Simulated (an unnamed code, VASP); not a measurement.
**Two plane-wave programs on Be**

POSCAR

```
Be
1.0
    2.2645998697      0.0000000000      0.0000000000
   -1.1322999349      1.9612010165      0.0000000000
    0.0000000000      0.0000000000      3.5612588026
Be
2
Direct
    0.3333333333      0.6666666667      0.2500000000
    0.6666666667      0.3333333333      0.7500000000
```

The input INCAR.step1:

```
ALGO = Normal
EDIFF = 1E-4
ENCUT = 520
GGA = PE
ISMEAR = 1
LASPH = T
LCHARG = F
LREAL = F
LWAVE = T
NBANDS = 9
NELM = 100
PREC = Accurate
SIGMA = 0.3
```

The input INCAR.step2:

```
ALGO = Normal
EDIFF = 1E-6
ENCUT = 520
ISIF = 2
ISMEAR = 1
ISTART = 1
LASPH = T
LCHARG = F
LMIXTAU = T
LREAL = F
LWAVE = F
METAGGA = R2SCAN
NBANDS = 9
NELM = 100
PREC = Accurate
SIGMA = 0.3
```

Contents of KPOINTS:

```
k-points
0
Gamma
  16 16 9
```

Input for the unnamed code:

```yaml
crystal:
  lattice:
    - [2.2645998697, 0.0, 0.0]
    - [-1.1322999349, 1.9612010165, 0.0]
    - [0.0, 0.0, 3.5612588026]
  atoms:
    - { symbol: Be, position: [0.3333333333, 0.6666666667, 0.25] }
    - { symbol: Be, position: [0.6666666667, 0.3333333333, 0.75] }
hamiltonian:
  xc: r2scan
  pseudopotentials:
    kind: paw
    paw:
      Be: "pseudopotentials/Be.paw"
basis:
  ecutwfc: 500
  fft_grid_basis: typed
kpoints:
  mp_grid: { grid: [16, 16, 9], shift: [0, 0, 0] }
magnetization:
  spin_polarized: false
scf:
  occupations: { method: cold, width: 0.3 }
  lower_state_search: "off"
output:
  stress: true
```

Alike in both runs: task single point; functional r2SCAN; k mesh 16 × 16 × 9; no spin polarisation.

|  | VASP | unnamed code |
| --- | --- | --- |
| version | VASP 6.6.1 | unnamed code |
| potentials or method | VASP PAW PBE potentials, release 64 (Be) | plane waves (500 eV) with PAW, scalar-relativistic |
| plane-wave cutoff (eV) | 520 | 500 |
| occupations | methfessel-paxton of order 1, width 0.3 eV | cold, width 0.3 eV |
| valence electrons in the cell | 4 | 4 |

|  | VASP | unnamed code | unnamed code less VASP |
| --- | --- | --- | --- |
| pressure (GPa) | 0.2 | 0.0 | -0.20 |
| traceless stress, the component that is largest in VASP (GPa) | 0.00 | -0.23 | -0.228 |

VASP's potentials were made for PBE, not for r2SCAN.

Run times:

|  | unnamed code | VASP |
| --- | --- | --- |
| wall time | 1.4 s | not given |
| run on | 2 threads | 1 core |
| processor | Arm Neoverse V1 | Intel Xeon Platinum 8488C (Sapphire Rapids) |
| launch command | `dft run input.yaml --threads 2 --pin off --max-ram 5120MiB --backend cpu --events-out ev --progress --plain --runs-dir out` | `mpirun -np 1 vasp_std > vasp.out` |

Each run was timed once on a shared host, so it is rough. A run may also have computed things that aren't shown. The unnamed code was a development build.
